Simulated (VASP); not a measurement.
# BaTiO3 (R-3m) in VASP: further runs, part 2 of 2

VASP 6.6.1.

### Step 3. Single point, PBEsol

The input, INCAR:

```
SYSTEM = BaTiO3
PREC = Accurate
ENCUT = 600
EDIFF = 1E-6
ISMEAR = 0
SIGMA = 0.1
LREAL = .FALSE.
LASPH = .TRUE.
NELM = 120
ALGO = Normal
ISIF = 2
LWAVE = .FALSE.
LCHARG = .FALSE.
GGA = PS
NBANDS = 28
GGA_COMPAT = .FALSE.
```

The input, KPOINTS:

```
Automatic mesh
0
G
  6 6 6
  0 0 0
```

The input, POSCAR:

```
BaTiO3
1.0
    2.8482561200      1.6444414400      2.3355603300
   -2.8482561200      1.6444414400      2.3355603300
    0.0000000000     -3.2888828800      2.3355603300
Ba Ti O
1 1 3
Direct
    0.0001460400      0.0001460400      0.0001460400
    0.5001460400      0.5001460400      0.5001460400
    0.5001460400      1.0001460400      0.5001460400
    0.5001460400      0.5001460400      1.0001460400
    1.0001460400      0.5001460400      0.5001460400
```

Potentials or basis: VASP PAW PBE potentials, release 64 (Ba_sv, Ti_sv, O).

Started as:

```sh
$ cat potpaw_PBE.64/Ba_sv/POTCAR potpaw_PBE.64/Ti_sv/POTCAR potpaw_PBE.64/O/POTCAR > POTCAR
$ mpirun -np 1 vasp_std > vasp.out
```

OUTCAR:

```text
SYSTEM = BaTiO3
   PREC = Accurate
   ENCUT = 600
   EDIFF = 1E-6
   ISMEAR = 0
   LREAL = .FALSE.
   LASPH = .TRUE.
   NELM = 120
   ISIF = 2
   GGA = PS

 ion  position               nearest neighbor table
   1  0.000  0.000  0.000-   4 2.85   4 2.85   3 2.85   5 2.85   3 2.85   5 2.85   5 2.86   3 2.86
                             5 2.86   3 2.86   4 2.86   4 2.86   2 3.49   2 3.49   2 3.49   2 3.49
   2  0.500  0.500  0.500-   3 2.02   5 2.02   3 2.02   5 2.02   4 2.02   4 2.02   1 3.49   1 3.49
                             1 3.49   1 3.49   1 3.49   1 3.49   1 3.50   1 3.50
   3  0.500  0.000  0.500-   2 2.02   2 2.02   1 2.85   1 2.85   1 2.86   1 2.86
   4  0.500  0.500  0.000-   2 2.02   2 2.02   1 2.85   1 2.85   1 2.86   1 2.86
   5  0.000  0.500  0.500-   2 2.02   2 2.02   1 2.85   1 2.85   1 2.86   1 2.86

  LATTYP: Found a trigonal (rhomboedric) cell.
 ALAT       =     4.0338062241
 COS(alpha) =     0.0028556981

  Lattice vectors:

 A1 = (   2.8482561200,   1.6444414400,   2.3355603300)
 A2 = (  -2.8482561200,   1.6444414400,   2.3355603300)
 A3 = (   0.0000000000,  -3.2888828800,   2.3355603300)

Analysis of symmetry for initial positions (statically):
=====================================================================
 Subroutine PRICEL returns:
 Original cell was already a primitive cell.

 Routine SETGRP: Setting up the symmetry group for a
 trigonal (rhombohedral) supercell.

 Subroutine GETGRP returns: Found 12 space group operations
 (whereof  6 operations were pure point group operations)
 out of a pool of 12 trial point group operations.

The static configuration has the point symmetry C_3v.
 The point group associated with its full space group is D_3d.

Analysis of symmetry for dynamics (positions and initial velocities):
=====================================================================
 Subroutine PRICEL returns:
 Original cell was already a primitive cell.

[... 134 lines left out ...]
     AMIX_MAG =   1.60;   BMIX_MAG =  1.00
  volume/ion in A,a.u.               =      13.13        88.59
  Fermi-wavevector in a.u.,A,eV,Ry     =   1.387975  2.622892 26.211269  1.926474
  Thomas-Fermi vector in A             =   2.512145
   LORBIT       =      0    0 simple, 1 ext, 2 COOP (PROOUT), +10 PAW based schemes
   GGA     = PS    functional components
   LHFCALC =     F    Hartree Fock is set to
   AEXX    =    0.0000 exact exchange contribution
   IVDW    =     0    specifies the selected vdW correction
   LEPSILON=     F    determine dielectric tensor
   LRPA    =     F    only Hartree local field effects (RPA)
 non-spin polarized calculation
 Gauss-broadening in eV      SIGMA  =   0.10
  energy-cutoff  :      600.00
  volume of cell :       65.64
 maximum number of plane-waves:      2260
   NGX = 17   NGY = 17   NGZ = 17

 number of electron      40.0000013 magnetization

 Free energy of the ion-electron system (eV)
  ---------------------------------------------------
  ext. energy  EPLUGINS =         0.00000000
  ---------------------------------------------------
  free energy    TOTEN  =       -41.94169739 eV

  energy without entropy =      -41.94169739  energy(sigma->0) =      -41.94169739

 E-fermi :   4.1369     XC(G=0): -11.3946

 val. band max:        3.5124642588   @ k =   0.5000   0.5000   0.5000
 cond. band min:       5.1603822473   @ k =   0.0000   0.0000   0.0000
 fundamental gap:      1.6479179885
 Fermi energy:         4.1368645427

 k-point     1 :       0.0000    0.0000    0.0000
  band No.  band energies     occupation
      1     -52.9583      2.00000
      2     -29.2703      2.00000
      3     -29.2703      2.00000
      4     -29.2668      2.00000
      5     -21.3008      2.00000
      6     -13.2507      2.00000
[... 733 lines left out ...]
     27      11.4908      0.00000
     28      11.9186      0.00000

 [... further k-points ...]

------------------------ aborting loop because EDIFF is reached ----------------------------------------

  FORCE on cell =-STRESS in cart. coord.  units (eV):
  Direction    XX          YY          ZZ          XY          YZ          ZX
  --------------------------------------------------------------------------------------
  -------------------------------------------------------------------------------------
  Total       -2.4091890     -2.4091890     -2.8243208      0.0000000      0.0000000      0.0000000
  in kB      -58.8087113    -58.8087115    -68.9421489      0.0000000      0.0000000      0.0000000
  external PRESSURE =     -62.1865239 kB  Pullay stress =       0.0000000 kB

 VOLUME and BASIS-vectors are now :
 -----------------------------------------------------------------------------
  energy-cutoff  :      600.00
  volume of cell :       65.64
      direct lattice vectors                 reciprocal lattice vectors
     2.848256120  1.644441440  2.335560330     0.175546011  0.101351537  0.142720926
    -2.848256120  1.644441440  2.335560330    -0.175546011  0.101351537  0.142720926
     0.000000000 -3.288882880  2.335560330     0.000000000 -0.202703073  0.142720926

 POSITION                                       TOTAL-FORCE (eV/Angst)
 -----------------------------------------------------------------------------------
      0.00000      0.00000      0.00102         0.000000      0.000000      0.000000
      0.00000      0.00000      3.50436         0.000000      0.000000     -0.000000
      1.42413     -0.82222      2.33658         0.000000      0.000000      0.000000
      0.00000      1.64444      2.33658         0.000000     -0.000000      0.000000
     -1.42413     -0.82222      2.33658        -0.000000     -0.000000     -0.000000
 -----------------------------------------------------------------------------------
    total drift:                               -0.000000     -0.000000     -0.000004

  FREE ENERGIE OF THE ION-ELECTRON SYSTEM (eV)
  ---------------------------------------------------
  free  energy   TOTEN  =       -41.9416973942 eV

  energy  without entropy=      -41.9416973942  energy(sigma->0) =      -41.94169739
```

OSZICAR:

```text
N       E                     dE             d eps       ncg     rms          rms(c)
DAV:   1     0.464134761521E+03    0.46413E+03   -0.22301E+04  1792   0.170E+03
DAV:   2    -0.633026834431E+00   -0.46477E+03   -0.44210E+03  2052   0.453E+02
DAV:   3    -0.499183968480E+02   -0.49285E+02   -0.48787E+02  2520   0.141E+02
DAV:   4    -0.523125451576E+02   -0.23941E+01   -0.23884E+01  2704   0.267E+01
DAV:   5    -0.523929297700E+02   -0.80385E-01   -0.80369E-01  2432   0.371E+00    0.220E+01
DAV:   6    -0.422792940237E+02    0.10114E+02   -0.53743E+01  2576   0.637E+01    0.980E+00
DAV:   7    -0.421333816329E+02    0.14591E+00   -0.95324E+00  2412   0.217E+01    0.636E+00
DAV:   8    -0.419375828238E+02    0.19580E+00   -0.85620E-01  2128   0.817E+00    0.280E+00
DAV:   9    -0.419691575941E+02   -0.31575E-01   -0.25059E-01  2556   0.357E+00    0.148E+00
DAV:  10    -0.419440055977E+02    0.25152E-01   -0.15784E-01  2008   0.418E+00    0.415E-01
DAV:  11    -0.419417236533E+02    0.22819E-02   -0.12792E-02  2240   0.961E-01    0.975E-02
DAV:  12    -0.419420310622E+02   -0.30741E-03   -0.18972E-03  2636   0.357E-01    0.159E-01
DAV:  13    -0.419416944089E+02    0.33665E-03   -0.10470E-03  2388   0.310E-01    0.864E-03
DAV:  14    -0.419416988082E+02   -0.43993E-05   -0.40781E-05  2232   0.501E-02    0.114E-02
DAV:  15    -0.419416977597E+02    0.10485E-05   -0.38881E-06  2156   0.191E-02    0.510E-03
DAV:  16    -0.419416973942E+02    0.36543E-06   -0.10689E-06  1464   0.905E-03
   1 F= -.41941697E+02 E0= -.41941697E+02  d E =-.825538E-20
```

stdout:

```text
POSCAR found type information on POSCAR BaTiO
 POSCAR found :  3 types and       5 ions
 scaLAPACK will be used
 -----------------------------------------------------------------------------
|                                                                             |
|                                                                             |
|     You enforced a specific xc type in the INCAR file but a different       |
|     I HOPE YOU KNOW WHAT YOU ARE DOING!                                     |
|                                                                             |
 -----------------------------------------------------------------------------

 LDA part: xc-table for (Slater+PW92), standard interpolation
 POSCAR, INCAR and KPOINTS ok, starting setup
 FFT: planning ... GRIDC
 FFT: planning ... GRID_SOFT
 FFT: planning ... GRID
 WAVECAR not read
 entering main loop
```

Wall time 86 s (1 thread of Intel Xeon (Emerald Rapids), shared host); peak memory 0.23 GiB.

What came out:

| Item | Value |
| --- | --- |
| Free energy | -41.9417 eV |
| Pressure | -6.2 GPa |
| Band gap on the k mesh | 1.65 eV (least direct gap 1.81 eV) |

Caveat: the cell stands under tension; the PAW data sets were made with another functional, which shifts forces and pressure a little; spin-orbit coupling is left out, which moves the levels of the heavy elements. A k mesh can miss the band edges.
